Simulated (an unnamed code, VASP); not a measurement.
In: VASP beside the unnamed code

```
CELL_PARAMETERS angstrom
-1.59229 1.59229 2.42320
1.59229 -1.59229 2.42320
1.59229 1.59229 -2.42320
ATOMIC_POSITIONS crystal
In 0.00000 0.00000 0.00000
```

Alike in both runs: task single point; functional PBE0; k mesh 6 × 6 × 6; occupations fermi-dirac, width 0.05 eV; no spin polarisation.

|  | VASP | unnamed code |
| --- | --- | --- |
| version | VASP 6.6.1 | unnamed code |
| potentials or method | VASP PAW PBE potentials, release 64 (In_d) | unnamed-code PAW |
| plane-wave cutoff (eV) | 400 | 420 |
| valence electrons in the cell | 13 | 13 |

The unnamed code gave:

```
gap on the k mesh at the Fermi level (eV)                     : none
pressure (GPa)                                                : 2.7
traceless stress, the component that is largest in VASP (GPa) : -3.51
```

Task: What did VASP give for the same quantities?

Result: gap on the k mesh at the Fermi level (eV): none; pressure (GPa): 2.5; traceless stress, the component that is largest in VASP (GPa): -3.51.

A gap of «none» marks a metal or a gap that the smearing closes.

The k mesh is coarse, so the values compare programs but aren't converged.

How long it took:

- unnamed code: 24 s of wall time on 2 threads of an Intel Xeon at 2.7 GHz, started by `dft run input.yaml --threads 2 --pin off --max-ram 5632MiB --backend cpu --events-out ev --progress --plain --runs-dir out`.

Each run was timed once on a host shared with other jobs, which can slow it. A run may also have computed things that aren't shown. The unnamed code was a development build. These times show the scale of the cost.
